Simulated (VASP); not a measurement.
Input of a VASP 6.6.1 run:

INCAR

```
SYSTEM = Co
ALGO = Normal ; EDIFF = 1E-7
ENCUT = 520 ; GGA = PS
ISIF = 2 ; ISMEAR = -1
LASPH = .True. ; LCHARG = .False.
LREAL = .False. ; LWAVE = .False.
NBANDS = 26 ; NELM = 100
PREC = Accurate ; SIGMA = 0.1
```

Contents of KPOINTS:

```
k-points
0
Gamma
  14 14 4
  0 0 0
```

Contents of POSCAR:

```
Co
1.0
    2.4144563129      0.0000000000      0.0000000000
   -1.2072281565      2.0909805033      0.0000000000
    0.0000000000      0.0000000000      7.8594283610
Co
4
Direct
    1.0000000000      1.0000000000      1.0000000000
    1.0000000000      1.0000000000      0.5000000000
    0.3333333333      0.6666666667      0.2500000000
    0.6666666667      0.3333333333      0.7500000000
```

Potentials or basis: VASP PAW PBE potentials, release 64 (Co).

Command:

```bash
$ cat potpaw_PBE.64/Co/POTCAR > POTCAR
$ mpirun -np 1 vasp_std > vasp.out
```

(1) Predict the band gap on the k mesh.

(2) Predict the pressure.

## Answers

(1) zero (band 18 reaches 11.81 eV, above the bottom of band 19 at 10.60 eV).

(2) -1.1 GPa.

Caveat: the PAW data sets were made with another functional, which shifts forces and pressure a little; the run has no spin polarisation.

Timing: the PBEsol single point behind this (4 atoms in its input) took 31 s (wall time) on one MPI rank of Intel Xeon 6975P-C (Granite Rapids). The host was shared, so the time is rough.
